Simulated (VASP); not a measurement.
# NbBr3 (ReO3 type) (Pm-3m) in VASP: single point with r2SCAN

Aim: the single point of NbBr3 (ReO3 type) with r2SCAN.

Program: VASP 6.6.1. These are calculated values, not measurements. Logs are shortened: lines on timing, memory, paths and dates and some standing lists are left out, and cuts for length are marked.

**1. The cell of the first run**

The structure is cubic, space group Pm-3m (No. 221). The conventional cell has a = 5.171 Å, b = 5.171 Å, c = 5.171 Å, α = 90.00°, β = 90.00°, γ = 90.00°. Nb (site symmetry m-3m) has 6 Br at 2.59 Å within 3.4 Å. Br (site symmetry 4/mmm) has 2 Nb at 2.59 Å within 3.4 Å.

**2. Single point, r2SCAN**

The input, POSCAR:

```
NbBr3
1.0
    5.1710013081      0.0000000000      0.0000000000
    0.0000000000      5.1710013081      0.0000000000
    0.0000000000      0.0000000000      5.1710013081
Nb Br
1 3
Direct
    0.0000000000      0.0000000000      0.0000000000
    0.5000000000      0.0000000000      0.0000000000
    0.0000000000      0.5000000000      0.0000000000
    0.0000000000      0.0000000000      0.5000000000
```

The input, INCAR.step1:

```
PREC = Accurate ; ENCUT = 550
ISMEAR = -1 ; SIGMA = 0.08
LREAL = F ; LASPH = T
NELM = 120 ; NBANDS = 25
GGA = PE ; ALGO = Normal
EDIFF = 1E-5 ; LWAVE = T
LCHARG = F ; GGA_COMPAT = F
```

The input, INCAR.step2:

```
PREC = Accurate ; ENCUT = 550
EDIFF = 1E-6 ; ISMEAR = -1
SIGMA = 0.08 ; LREAL = F
LASPH = T ; NELM = 120
ALGO = Normal ; ISIF = 2
LWAVE = F ; LCHARG = F
METAGGA = R2SCAN ; LMIXTAU = T
NBANDS = 25 ; ISTART = 1
GGA_COMPAT = F
```

The input, KPOINTS:

```
regular mesh
0
Gamma
  7 7 7
```

Potentials or basis: VASP PAW PBE potentials, release 64 (Nb_sv, Br).

The run is started by

```sh
$ cat potpaw_PBE.64/Nb_sv/POTCAR potpaw_PBE.64/Br/POTCAR > POTCAR
$ cp INCAR.step1 INCAR
$ mpirun -np 1 vasp_std > vasp.out
$ cp INCAR.step2 INCAR
$ mpirun -np 1 vasp_std > vasp.out
```

OUTCAR:

```text
PREC = Accurate
   ENCUT = 550
   EDIFF = 1E-6
   ISMEAR = -1
   LREAL = F
   LASPH = T
   NELM = 120
   ISIF = 2
   METAGGA = R2SCAN
   ISTART = 1

 ion  position               nearest neighbor table
   1  0.000  0.000  0.000-   2 2.59   3 2.59   4 2.59   4 2.59   3 2.59   2 2.59
   2  0.500  0.000  0.000-   1 2.59   1 2.59
   3  0.000  0.500  0.000-   1 2.59   1 2.59
   4  0.000  0.000  0.500-   1 2.59   1 2.59

  LATTYP: Found a simple cubic cell.
 ALAT       =     5.1710013081

  Lattice vectors:

 A1 = (   5.1710013081,   0.0000000000,   0.0000000000)
 A2 = (   0.0000000000,   5.1710013081,   0.0000000000)
 A3 = (   0.0000000000,   0.0000000000,   5.1710013081)

Analysis of symmetry for initial positions (statically):
=====================================================================
 Subroutine PRICEL returns:
 Original cell was already a primitive cell.

 Routine SETGRP: Setting up the symmetry group for a
 simple cubic supercell.

 Subroutine GETGRP returns: Found 48 space group operations
 (whereof 48 operations were pure point group operations)
 out of a pool of 48 trial point group operations.

The static configuration has the point symmetry O_h .

Analysis of symmetry for dynamics (positions and initial velocities):
=====================================================================
 Subroutine PRICEL returns:
 Original cell was already a primitive cell.

 Routine SETGRP: Setting up the symmetry group for a
 simple cubic supercell.

 Subroutine GETGRP returns: Found 48 space group operations
 (whereof 48 operations were pure point group operations)
 out of a pool of 48 trial point group operations.

The dynamic configuration has the point symmetry O_h .

 Subroutine INISYM returns: Found 48 space group operations
 (whereof 48 operations are pure point group operations),
 and found     1 'primitive' translations

----------------------------------------------------------------------------------------

                                     Primitive cell

  volume of cell :     138.2687

  direct lattice vectors                    reciprocal lattice vectors
     5.171001308  0.000000000  0.000000000     0.193386143  0.000000000  0.000000000
     0.000000000  5.171001308  0.000000000     0.000000000  0.193386143  0.000000000
     0.000000000  0.000000000  5.171001308     0.000000000  0.000000000  0.193386143

  length of vectors
     5.171001308  5.171001308  5.171001308     0.193386143  0.193386143  0.193386143

  position of ions in fractional coordinates (direct lattice)
     0.000000000  0.000000000  0.000000000
     0.500000000  0.000000000  0.000000000
     0.000000000  0.500000000  0.000000000
     0.000000000  0.000000000  0.500000000

  ion indices of the primitive-cell ions
   primitive index   ion index
                 1           1
                 2           2
                 3           3
                 4           4

----------------------------------------------------------------------------------------

 KPOINTS: regular mesh

Automatic generation of k-mesh.
 Grid dimensions read from file:
 generate k-points for:    7    7    7

 Generating k-lattice:

  Cartesian coordinates                     Fractional coordinates (reciprocal lattice)
     0.027626592  0.000000000  0.000000000     0.142857143  0.000000000  0.000000000
     0.000000000  0.027626592  0.000000000     0.000000000  0.142857143  0.000000000
     0.000000000  0.000000000  0.027626592     0.000000000  0.000000000  0.142857143

  Length of vectors
     0.027626592  0.027626592  0.027626592

  Shift w.r.t. Gamma in fractional coordinates (k-lattice)
     0.000000000  0.000000000  0.000000000

 Subroutine IBZKPT returns following result:
 ===========================================

 Found     20 irreducible k-points:

 Following reciprocal coordinates:
            Coordinates               Weight
  0.000000  0.000000  0.000000      1.000000
  0.142857  0.000000  0.000000      6.000000
  0.285714  0.000000  0.000000      6.000000
  0.428571  0.000000  0.000000      6.000000
  0.142857  0.142857  0.000000     12.000000
  0.285714  0.142857  0.000000     24.000000
[... 12 lines left out ...]
  0.428571  0.428571  0.285714     24.000000
  0.428571  0.428571  0.428571      8.000000
   k-points           NKPTS =     20   k-points in BZ     NKDIM =     20   number of bands    NBANDS=     25
   number of dos      NEDOS =    301   number of ions     NIONS =      4
   total plane-waves  NPLWV =  64000
   dimension x,y,z NGX =    40 NGY =   40 NGZ =   40
   dimension x,y,z NGXF=    80 NGYF=   80 NGZF=   80
   ions per type =               1   3
   NGX,Y,Z   is equivalent  to a cutoff of  12.86, 12.86, 12.86 a.u.
   NGXF,Y,Z  is equivalent  to a cutoff of  25.72, 25.72, 25.72 a.u.
 SYSTEM =  unknown system
   PREC   = accura    normal or accurate (medium, high low for compatibility)
   ISTART =      1    job   : 0-new  1-cont  2-samecut
   ICHARG =      0    charge: 1-file 2-atom 10-const
   ISPIN  =      1    spin polarized calculation?
   LNONCOLLINEAR =      F non collinear calculations
   LSORBIT =      F    spin-orbit coupling
   LASPH  =      T    aspherical Exc in radial PAW
   ENCUT  =  550.0 eV  40.42 Ry    6.36 a.u.   9.89  9.89  9.89*2*pi/ulx,y,z
   NELM   =    120;   NELMIN=  2; NELMDL=  0     # of ELM steps
   EDIFF  = 0.1E-05   stopping-criterion for ELM
   LREAL  =      F    real-space projection
   EDIFFG = 0.1E-04   stopping-criterion for IOM
   NSW    =      0    number of steps for IOM
   IBRION =     -1    ionic relax: 0-MD 1-quasi-New 2-CG
   NFREE  =      0    steps in history (QN), initial steepest desc. (CG)
   ISIF   =      2    stress and relaxation
   ISYM   =      2    0-nonsym 1-usesym 2-fastsym
   POTIM  = 0.5000    time-step for ionic-motion
   TEBEG  =    0.0;   TEEND  =   0.0 temperature during run
   PSTRESS=    0.0 pullay stress
   NELECT =      34.0000    total number of electrons
   NUPDOWN=      -1.0000    fix difference up-down
   EMIN   =  10.00;   EMAX   =-10.00  energy-range for DOS
   EFERMI =   0.00;   METHOD = LEGACY
   ISMEAR =    -1;   SIGMA  =   0.08  broadening in eV -4-tet -1-fermi 0-gaus
   EFERMI_NEDOS =   21; number of points for ismear=-14 and -15
   IALGO  =     38    algorithm
   IMIX   =      4    mixing-type and parameters
     AMIX     =   0.40;   BMIX     =  1.00
     AMIX_MAG =   1.60;   BMIX_MAG =  1.00
  volume/ion in A,a.u.               =      34.57       233.27
  Fermi-wavevector in a.u.,A,eV,Ry     =   1.025636  1.938171 14.312359  1.051929
  Thomas-Fermi vector in A             =   2.159486
   LORBIT       =      0    0 simple, 1 ext, 2 COOP (PROOUT), +10 PAW based schemes
   METAGGA = R2SCAN    functional components
   LHFCALC =     F    Hartree Fock is set to
   AEXX    =    0.0000 exact exchange contribution
   IVDW    =     0    specifies the selected vdW correction
   LEPSILON=     F    determine dielectric tensor
   LRPA    =     F    only Hartree local field effects (RPA)
 non-spin polarized calculation
  energy-cutoff  :      550.00
  volume of cell :      138.27
 maximum number of plane-waves:      4068
 NGX is ok and might be reduce to    40

 number of electron      34.0000005 magnetization

 Free energy of the ion-electron system (eV)
  ---------------------------------------------------
  ext. energy  EPLUGINS =         0.00000000
  ---------------------------------------------------
  free energy    TOTEN  =       -67.44610929 eV

  energy without entropy =      -67.36299151  energy(sigma->0) =      -67.40455040

 E-fermi :   2.1059     XC(G=0):  -8.0800

 val. band max:        2.1042679733   @ k =   0.4286   0.2857   0.1429
 cond. band min:       2.1192632061   @ k =   0.2857   0.1429   0.1429
 fundamental gap:      0.0149952328
 Fermi energy:         2.1059424048

 k-point     1 :       0.0000    0.0000    0.0000
  band No.  band energies     occupation
      1     -56.2123      2.00000
      2     -31.5816      2.00000
      3     -31.5816      2.00000
      4     -31.5816      2.00000
      5     -15.1263      2.00000
      6     -14.4601      2.00000
[... 17 lines left out ...]
     24       8.6456      0.00000
     25       8.6456      0.00000

 k-point     2 :       0.1429    0.0000    0.0000
  band No.  band energies     occupation
      1     -56.2123      2.00000
      2     -31.5831      2.00000
      3     -31.5815      2.00000
      4     -31.5815      2.00000
      5     -15.0859      2.00000
      6     -14.4590      2.00000
[... 17 lines left out ...]
     24       8.6588      0.00000
     25       8.9213      0.00000

 k-point     3 :       0.2857    0.0000    0.0000
  band No.  band energies     occupation
      1     -56.2123      2.00000
      2     -31.5867      2.00000
      3     -31.5814      2.00000
      4     -31.5814      2.00000
      5     -14.9952      2.00000
      6     -14.4565      2.00000
[... 17 lines left out ...]
     24       8.5933      0.00000
     25       9.6778      0.00000

 k-point     4 :       0.4286    0.0000    0.0000
  band No.  band energies     occupation
      1     -56.2123      2.00000
      2     -31.5895      2.00000
      3     -31.5813      2.00000
      4     -31.5813      2.00000
      5     -14.9234      2.00000
      6     -14.4545      2.00000
[... 17 lines left out ...]
     24       9.6301      0.00000
     25      10.5608      0.00000
[... 365 lines left out ...]
 k-point    18 :       0.4286    0.2857    0.2857
  band No.  band energies     occupation
      1     -56.2123      2.00000
      2     -31.5892      2.00000
      3     -31.5863      2.00000
      4     -31.5863      2.00000
      5     -14.6203      2.00000
      6     -14.4186      2.00000
[... 17 lines left out ...]
     24       9.1021      0.00000
     25       9.4517      0.00000

 k-point    19 :       0.4286    0.4286    0.2857
  band No.  band energies     occupation
      1     -56.2123      2.00000
      2     -31.5891      2.00000
      3     -31.5891      2.00000
      4     -31.5862      2.00000
      5     -14.5344      2.00000
      6     -14.4035      2.00000
[... 17 lines left out ...]
     24       8.6448      0.00000
     25       8.9285      0.00000

 k-point    20 :       0.4286    0.4286    0.4286
  band No.  band energies     occupation
      1     -56.2123      2.00000
      2     -31.5890      2.00000
      3     -31.5890      2.00000
      4     -31.5890      2.00000
      5     -14.4353      2.00000
      6     -14.3974      2.00000
[... 17 lines left out ...]
     24       8.2531      0.00000
     25       8.2531      0.00000

------------------------ aborting loop because EDIFF is reached ----------------------------------------

  FORCE on cell =-STRESS in cart. coord.  units (eV):
  Direction    XX          YY          ZZ          XY          YZ          ZX
  --------------------------------------------------------------------------------------
  -------------------------------------------------------------------------------------
  Total       -0.0569139     -0.0569139     -0.0569139      0.0000000     -0.0000000      0.0000000
  in kB       -0.6594854     -0.6594854     -0.6594854      0.0000000     -0.0000000      0.0000000
  external PRESSURE =      -0.6594854 kB  Pullay stress =       0.0000000 kB

 VOLUME and BASIS-vectors are now :
 -----------------------------------------------------------------------------
  energy-cutoff  :      550.00
  volume of cell :      138.27
      direct lattice vectors                 reciprocal lattice vectors
     5.171001308  0.000000000  0.000000000     0.193386143  0.000000000  0.000000000
     0.000000000  5.171001308  0.000000000     0.000000000  0.193386143  0.000000000
     0.000000000  0.000000000  5.171001308     0.000000000  0.000000000  0.193386143

 POSITION                                       TOTAL-FORCE (eV/Angst)
 -----------------------------------------------------------------------------------
      0.00000      0.00000      0.00000         0.000000      0.000000      0.000000
      2.58550      0.00000      0.00000         0.000000      0.000000      0.000000
      0.00000      2.58550      0.00000         0.000000      0.000000      0.000000
      0.00000      0.00000      2.58550         0.000000      0.000000      0.000000
 -----------------------------------------------------------------------------------
    total drift:                               -0.000000     -0.000000     -0.000000

  FREE ENERGIE OF THE ION-ELECTRON SYSTEM (eV)
  ---------------------------------------------------
  free  energy   TOTEN  =       -67.4461092876 eV

  energy  without entropy=      -67.3629915058  energy(sigma->0) =      -67.40455040
```

Run time: 3.7 min. Hardware: 1 thread of Intel Xeon Platinum 8259CL at 2.50GHz (Skylake/Cascade Lake), shared host; peak memory 0.29 GiB.

Results:

```yaml
Free_energy: -67.4461 eV
Pressure: -0.1 GPa
Band_gap_on_the_k_mesh: zero (bands 17 and 18 overlap by 2.01 eV)
```

Caveat: the PAW data sets were made with another functional, which shifts forces and pressure a little.
